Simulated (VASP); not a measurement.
ZnPb2N2, 5 atoms in the cell. The structure is trigonal, space group P-3m1 (No. 164). The conventional cell has a = 3.674 Å, b = 3.674 Å, c = 9.267 Å, α = 90.00°, β = 90.00°, γ = 120.00°. Zn (site symmetry -3m) has 2 N at 1.84 Å within 2.4 Å. Pb (site symmetry 3m) has 3 N at 2.37 Å within 3.1 Å. Within 2.4 Å of N (site symmetry 3m) lie 1 Zn at 1.84 Å and 3 Pb at 2.37 Å. 

- Program: VASP 6.6.1
- Task: single point
- Functional: LDA
- Potentials or basis: VASP PAW LDA potentials, release 64 (Zn, Pb_d, N)
- Cutoff: 600 eV
- k mesh: 9 × 9 × 4
- Occupations: gaussian, width 0.05 eV
- Spin: no spin polarisation
- Dipole correction: no
- Further INCAR settings: ALGO = Normal; EDIFF = 1e-06; NBANDS = 33

Potentials or basis: VASP PAW LDA potentials, release 64 (Zn, Pb_d, N).

Run with:

```bash
$ cat potpaw_LDA.64/Zn/POTCAR potpaw_LDA.64/Pb_d/POTCAR potpaw_LDA.64/N/POTCAR > POTCAR
$ mpirun -np 1 vasp_std > vasp.out
```

Hardware: 1 thread of Intel(R) Xeon(R) Processor (Emerald Rapids) (shared host).

Estimate the wall time of this run.

Run time: 3.6 min on 1 thread of Intel(R) Xeon(R) Processor (Emerald Rapids), on a shared host, peak memory 0.33 GiB. Counts: scf iterations 15, k points 43.
